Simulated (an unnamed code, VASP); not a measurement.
# SnO in VASP and in the unnamed code

```
Sn O
1.0
     3.79875    0.00000    0.00000
     0.00000    3.79875    0.00000
     0.00000    0.00000    4.81694
Sn O
2 2
Direct
  0.50000 0.00000 0.23780
  0.00000 0.50000 0.76220
  0.00000 0.00000 0.00000
  0.50000 0.50000 0.00000
```

Alike in both runs: functional r2SCAN; dispersion D4; k mesh 6 × 6 × 6; no spin polarisation.

The unnamed code relaxed the structure, and its values are those at the end. VASP's run is a single point on that final structure, the one shown.

|  | VASP | unnamed code |
| --- | --- | --- |
| version | VASP 6.6.1 | unnamed code |
| potentials or method | VASP PAW PBE potentials, release 64 (Sn_d, O), cutoff 520 eV | plane waves, PAW |
| occupations | methfessel-paxton of order 1, width 0.01 eV | cold, width 0.01 eV |
| valence electrons in the cell | 40 | 40 |

|  | VASP | unnamed code | unnamed code less VASP |
| --- | --- | --- | --- |
| pressure (GPa) | 0.6 | 0.0 | -0.60 |
| rms of the force components (eV/Å) | 0.061 | 0.000 | -0.0608 |

VASP's potentials were made for PBE, not for r2SCAN.
